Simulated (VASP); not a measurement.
Set up this calculation in VASP 6.6.1, as the native input.

| Property | Result |
| --- | --- |
| Task | single point |
| Functional | PBE |
| Potentials or basis | VASP PAW PBE potentials, release 64 (Ge_d, W_sv) |
| Cutoff | 520 eV |
| k mesh | 4 × 4 × 4 |
| Occupations | gaussian, width 0.1 eV |
| Spin | no spin polarisation |
| Dipole correction | no |
| Further INCAR settings | ALGO = Normal; EDIFF = 1e-06; NBANDS = 43 |

The structure of Ge4W lies in POSCAR:

```
Ge4W
1.0
   -2.8477344400      2.8477344400      2.8477344400
    2.8477344400     -2.8477344400      2.8477344400
    2.8477344400      2.8477344400     -2.8477344400
Ge W
4 1
Direct
    0.0000000000      0.0000000000      0.5000000000
    0.0000000000      0.5000000000      0.0000000000
    0.5000000000      0.0000000000      0.0000000000
    0.5000000000      0.5000000000      0.5000000000
    0.0000000000      0.0000000000      0.0000000000
```

The cell was generated, and may not be a known phase.

One way to write it, as run:

INCAR

```
PREC = Accurate ; ENCUT = 520
EDIFF = 1E-6 ; ISMEAR = 0
SIGMA = 0.1 ; LREAL = F
LASPH = T ; NELM = 60
ALGO = Normal ; ISIF = 2
LWAVE = F ; LCHARG = F
GGA = PE ; NBANDS = 43
```

KPOINTS

```
regular mesh
0
Gamma
  4 4 4
```

Potentials or basis: VASP PAW PBE potentials, release 64 (Ge_d, W_sv).

Command:

```sh
$ cat potpaw_PBE.64/Ge_d/POTCAR potpaw_PBE.64/W_sv/POTCAR > POTCAR
$ mpirun -np 1 vasp_std > vasp.out
```

Results of the run:

```
Pressure               : 14.3 GPa
Band gap on the k mesh : zero (bands 35 and 36 overlap by 3.05 eV)
```

Caveat: the k points lie up to 0.39 Å⁻¹ apart, too coarse for converged energies and pressures of a metal; spin-orbit coupling is left out, which moves the levels of the heavy elements.

Wall time 38 s on 1 thread of Oxide Virtual Turin-like Processor, with other jobs on the host, peak memory 0.2 GiB.
